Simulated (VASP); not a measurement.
Set up this calculation in VASP 6.6.1, as the native input.

- Task: single point
- Functional: PBE
- Potentials or basis: VASP PAW PBE potentials, release 64 (K_sv, Os)
- Cutoff: 520 eV
- k mesh: 6 × 6 × 6
- Occupations: gaussian, width 0.1 eV
- Spin: no spin polarisation
- Dipole correction: no
- Further INCAR settings: ALGO = Normal; EDIFF = 1e-06; NBANDS = 24

The structure of KOs3 lies in POSCAR:

```
KOs3
1.0
   -2.2540936554      2.2540936554      3.1859340509
    2.2540936554     -2.2540936554      3.1859340509
    2.2540936554      2.2540936554     -3.1859340509
K Os
1 3
Direct
    0.0000000000      0.0000000000      0.0000000000
    0.5000000000      0.5000000000      0.0000000000
    0.2500000000      0.7500000000      0.5000000000
    0.7500000000      0.2500000000      0.5000000000
```

These files were run (other wordings do the same):

INCAR

```
PREC     = Accurate       # precision mode
ENCUT    = 520            # plane-wave cutoff, eV
EDIFF    = 1E-6           # SCF threshold, eV
ISMEAR   = 0              # smearing method
SIGMA    = 0.1            # smearing width, eV
LREAL    = F              # projectors in reciprocal space
LASPH    = T              # aspherical terms in the spheres
NELM     = 60             # most SCF steps
ALGO     = Normal         # electronic algorithm
ISIF     = 2              # what is computed and relaxed
LWAVE    = F              # write WAVECAR
LCHARG   = T              # write CHGCAR
GGA      = PE             # functional
LELF     = T              # ELF
LVHAR    = T            
NBANDS   = 24             # bands
```

KPOINTS

```
regular mesh
0
Gamma
  6 6 6
```

Potentials or basis: VASP PAW PBE potentials, release 64 (K_sv, Os).

Run with:

```sh
$ cat potpaw_PBE.64/K_sv/POTCAR potpaw_PBE.64/Os/POTCAR > POTCAR
$ mpirun -np 1 vasp_std > vasp.out
```

It gave:

```
Pressure               : 0.9 GPa
Band gap on the k mesh : zero (an odd number of electrons rules out a gap without spin polarisation)
```

Caveat: spin-orbit coupling is left out, which moves the levels of the heavy elements.

Run time: 30 s on 1 thread of Intel(R) Xeon(R) 6975P-C (Granite Rapids), with other jobs on the host, peak memory 0.22 GiB.
